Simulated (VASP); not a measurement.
Set up this calculation in VASP 6.6.1, as the native input.

```
Task                   : single point
Functional             : PBE
Potentials or basis    : VASP PAW PBE potentials, release 64 (Nb_sv, H)
Cutoff                 : 520 eV
k mesh                 : 6 × 6 × 6
Occupations            : gaussian, width 0.1 eV
Spin                   : no spin polarisation
Dipole correction      : no
Further INCAR settings : ALGO = Fast; EDIFF = 1e-06; NBANDS = 20
```

The structure of NbH8 lies in POSCAR:

```
NbH8
1.0
   -3.5157193821      3.5157193821      1.4183504083
    3.5157193821     -3.5157193821      1.4183504083
    3.5157193821      3.5157193821     -1.4183504083
Nb H
1 8
Direct
    0.0000000000      0.0000000000      0.0000000000
    0.3600003208      0.3600003208      0.7200006416
    0.3600003208      0.6399996792      0.0000000000
    0.6399996792      0.6399996792      0.2799993584
    0.6399996792      0.3600003208      0.0000000000
    0.0000000000      0.2629883511      0.2629883511
    0.2629883511      0.0000000000      0.2629883511
    0.0000000000      0.7370116489      0.7370116489
    0.7370116489      0.0000000000      0.7370116489
```

The cell was generated, and may not be a known phase.

One way to write it, as run:

INCAR

```
PREC = Accurate ; ENCUT = 520
EDIFF = 1E-6 ; ISMEAR = 0
SIGMA = 0.1 ; LREAL = False
LASPH = True ; NELM = 80
ALGO = Fast ; ISIF = 2
LWAVE = False ; LCHARG = True
GGA = PE ; LELF = True
LVHAR = True ; NBANDS = 20
```

KPOINTS

```
regular mesh
0
Gamma
  6 6 6
```

Potentials or basis: VASP PAW PBE potentials, release 64 (Nb_sv, H).

Run with:

```console
$ cat potpaw_PBE.64/Nb_sv/POTCAR potpaw_PBE.64/H/POTCAR > POTCAR
$ mpirun -np 1 vasp_std > vasp.out
```

Results of the run:

The pressure is -0.1 GPa and the largest force is 0.020 eV/Å. The band gap on the k mesh is zero (an odd number of electrons rules out a gap without spin polarisation).

Caveat: the k points lie up to 0.40 Å⁻¹ apart, too coarse for converged energies and pressures of a metal; an odd number of electrons without spin polarisation forces a metal; a magnetic or distorted state may lie lower.

Wall time 100 s on 1 thread of Oxide Virtual Turin-like Processor (shared host), peak memory 0.21 GiB.
